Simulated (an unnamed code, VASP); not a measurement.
Mg5Te3: VASP beside the unnamed code

```
Mg Te
1.0
     4.20000    0.00000    0.00000
    -2.10000    3.63731    0.00000
     0.00000    0.00000   12.20000
Mg Te
5 3
Cartesian
  2.1000 1.2124 7.5030
  0.0000 0.0000 6.1000
  0.0000 2.4249 4.6970
  0.0000 2.4249 1.6470
  2.1000 1.2124 10.5530
  0.0000 2.4249 8.9670
  2.1000 1.2124 3.2330
  0.0000 0.0000 0.0000
```

Alike in both runs: task relaxation of cell and atoms; functional PBE; k mesh 5 × 5 × 2; occupations gaussian, width 0.2 eV; no spin polarisation.

|  | VASP | unnamed code |
| --- | --- | --- |
| version | VASP 6.6.1 | unnamed code |
| potentials or method | VASP PAW PBE potentials, release 64 (Mg, Te), cutoff 600 eV | scalar-relativistic, plane waves, PAW |
| valence electrons in the cell | 28 | 98 |

```csv
,VASP,unnamed code,unnamed code less VASP
"gap on the k mesh at the Fermi level, each at its own relaxed structure (eV)",0.24,0.24,-0.007
relaxed volume (Å³/atom),28.01,27.97,-0.044
relaxed length of the cell vector where the two differ most in proportion (Å),15.085,15.012,-0.0728
```

VASP's potentials hold 28 valence electrons a cell and the unnamed code's 98, so a difference there can come from the potentials and not from the codes.

Neither program's run includes spin-orbit coupling. Noted on VASP's run: the volume moved by over 15 %.

How long it took:

|  | VASP | unnamed code |
| --- | --- | --- |
| wall time | not given | 56 s |
| run on | 1 core | 1 thread |
| processor | Intel Xeon 6975P-C (Granite Rapids) | Intel Xeon 6975P-C (Granite Rapids) |
| launch command | `mpirun -np 1 vasp_std > vasp.out` | `dft run input.yaml --threads 1 --pin off --max-ram 2560MiB --backend cpu --events-out ev --progress --plain --runs-dir out` |

Each run was timed once on a host shared with other jobs, which can slow it. The unnamed code's time covers its whole relaxation, of 12 steps. The unnamed code was a development build.
